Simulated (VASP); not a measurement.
Write the native input for VASP 6.6.1 that does the following.

```
Task                   : single point
Functional             : PBEsol
Potentials or basis    : VASP PAW PBE potentials, release 64 (Ta_sv_GW, N)
Cutoff                 : 700 eV
k mesh                 : 12 × 12 × 12
Occupations            : gaussian, width 0.1 eV
Spin                   : no spin polarisation
Dipole correction      : no
Further INCAR settings : ALGO = Normal; EDIFF = 1e-06; NBANDS = 36
```

The structure of TaN lies in POSCAR:

```
TaN
1.0
    4.8807615234      0.0000000000      0.0000000000
   -2.4403807617      4.2268634691      0.0000000000
    0.0000000000      0.0000000000      2.8466700815
Ta N
3 3
Direct
    0.0000000000      0.0000000000      0.0000000000
    0.3333333333      0.6666666667      0.5000000000
    0.6666666667      0.3333333333      0.5000000000
    0.5000000000      0.0000000000      0.0000000000
    0.5000000000      0.5000000000      0.0000000000
    0.0000000000      0.5000000000      0.0000000000
```

One way to write it, as run:

INCAR

```
PREC = Accurate
ENCUT = 700
EDIFF = 1E-6
ISMEAR = 0
SIGMA = 0.1
LREAL = F
LASPH = T
NELM = 120
ALGO = Normal
ISIF = 2
LWAVE = F
LCHARG = F
GGA = PS
NBANDS = 36
GGA_COMPAT = F
```

KPOINTS

```
regular mesh
0
Gamma
  12 12 12
```

Potentials or basis: VASP PAW PBE potentials, release 64 (Ta_sv_GW, N).

Run with:

```sh
$ cat potpaw_PBE.64/Ta_sv_GW/POTCAR potpaw_PBE.64/N/POTCAR > POTCAR
$ mpirun -np 1 vasp_std > vasp.out
```

Results of the run:

| Item | Value |
| --- | --- |
| Pressure | 60.8 GPa |
| Band gap on the k mesh | zero (bands 27 and 28 overlap by 2.59 eV) |

Caveat: the cell stands under pressure; the PAW data sets were made with another functional, which shifts forces and pressure a little; spin-orbit coupling is left out, which moves the levels of the heavy elements.

It took 6.9 min on 1 thread of Intel(R) Xeon(R) 6975P-C (Granite Rapids), with other jobs on the host, peak memory 0.45 GiB.
